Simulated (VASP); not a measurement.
Set up this calculation in VASP 6.6.1, as the native input.

```
Task                   : single point
Functional             : PBE
Potentials or basis    : VASP PAW PBE potentials, release 64 (H, Mo_sv)
Cutoff                 : 500 eV
k mesh                 : 6 × 6 × 4
Occupations            : gaussian, width 0.1 eV
Spin                   : collinear spin
Starting moments       : [0.0, 0.0, 1.0] μB
Dipole correction      : no
Further INCAR settings : ALGO = Normal; EDIFF = 1e-06; NBANDS = 19
```

The structure of MoH2 lies in POSCAR:

```
MoH2
1.0
    2.5872655936      0.0000000000      0.0000000000
    0.0000000000      2.5872655936      0.0000000000
    0.0000000000      0.0000000000      3.7402595480
H Mo
2 1
Direct
    0.5000000000      0.5000000000      0.2623431320
    0.5000000000      0.5000000000      0.7376568680
    0.0000000000      0.0000000000      0.0000000000
```

The cell was generated, and may not be a known phase.

The input as run:

INCAR

```
SYSTEM = MoH2
ALGO = Normal ; EDIFF = 1E-6
ENCUT = 500 ; GGA = PE
GGA_COMPAT = .FALSE. ; ISIF = 2
ISMEAR = 0 ; ISPIN = 2
LASPH = .TRUE. ; LCHARG = .FALSE.
LMAXMIX = 4 ; LORBIT = 11
LREAL = .FALSE. ; LWAVE = .FALSE.
MAGMOM = 0 0 1 ; NBANDS = 19
NELM = 200 ; PREC = Accurate
SIGMA = 0.1
```

KPOINTS

```
k-points
0
G
  6 6 4
  0 0 0
```

Potentials or basis: VASP PAW PBE potentials, release 64 (H, Mo_sv).

Run with:

```console
$ cat potpaw_PBE.64/H/POTCAR potpaw_PBE.64/Mo_sv/POTCAR > POTCAR
$ mpirun -np 1 vasp_std > vasp.out
```

It gave:

```json
{"Pressure": "0.1 GPa", "Largest force": "0.005 eV/Å", "Band gap on the k mesh": "zero (filled and empty bands overlap)", "Net moment": "0.00 μB per cell", "Valence electrons inside the program's atomic spheres": "H 0.51; Mo 12.56"}
```

Caveat: the k points lie up to 0.42 Å⁻¹ apart, too coarse for converged energies and pressures of a metal.

Run time: 27 s on 1 thread of Intel Xeon 8481C, on a shared host, peak memory 0.15 GiB.
